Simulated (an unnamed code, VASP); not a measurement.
# AlN in VASP and in the unnamed code

```
CELL_PARAMETERS angstrom
0.00000 2.05465 2.05465
2.05465 0.00000 2.05465
2.05465 2.05465 0.00000
ATOMIC_POSITIONS crystal
Al 0.50000 0.50000 0.50000
N 0.00000 0.00000 0.00000
```

Alike in both runs: task single point; functional HSE06; k mesh 6 × 6 × 6; occupations gaussian, width 0.02 eV; no spin polarisation.

```csv
,VASP,unnamed code
version,VASP 6.6.1,unnamed code
potentials or method,"VASP PAW PBE potentials, release 64 (Al, N)","scalar-relativistic, plane waves, PAW"
plane-wave cutoff (eV),520,420
valence electrons in the cell,8,8
```

The unnamed code gave:

| Property | Result |
| --- | --- |
| gap on the k mesh at the Fermi level (eV) | 5.53 |
| least direct gap on the mesh (eV) | 6.46 |
| pressure (GPa) | -14.6 |

Q: What did VASP give for the same quantities?

A: gap on the k mesh at the Fermi level (eV): 5.47; least direct gap on the mesh (eV): 6.45; pressure (GPa): -14.5.

With one functional, cell and mesh, what is left measures potentials, basis and numerics. The unnamed code's warnings: stress exchange threshold loose, stress scf threshold loose.

The k mesh is coarse, so the values compare programs but aren't converged.

How long it took:

|  | VASP | unnamed code |
| --- | --- | --- |
| wall time | not given | 3.2 s |
| run on | 1 core | 4 threads |
| processor | Intel Xeon 6975P-C (Granite Rapids) | Arm Neoverse V1 |
| launch command | `mpirun -np 1 vasp_std > vasp.out` | `dft run input.yaml --threads 4 --pin off --max-ram 10240MiB --backend cpu --events-out ev --progress --plain --runs-dir out` |

Each time is that of a single run on a shared host, so it is rough. A run may also have computed things that aren't shown. The unnamed code was a development build.
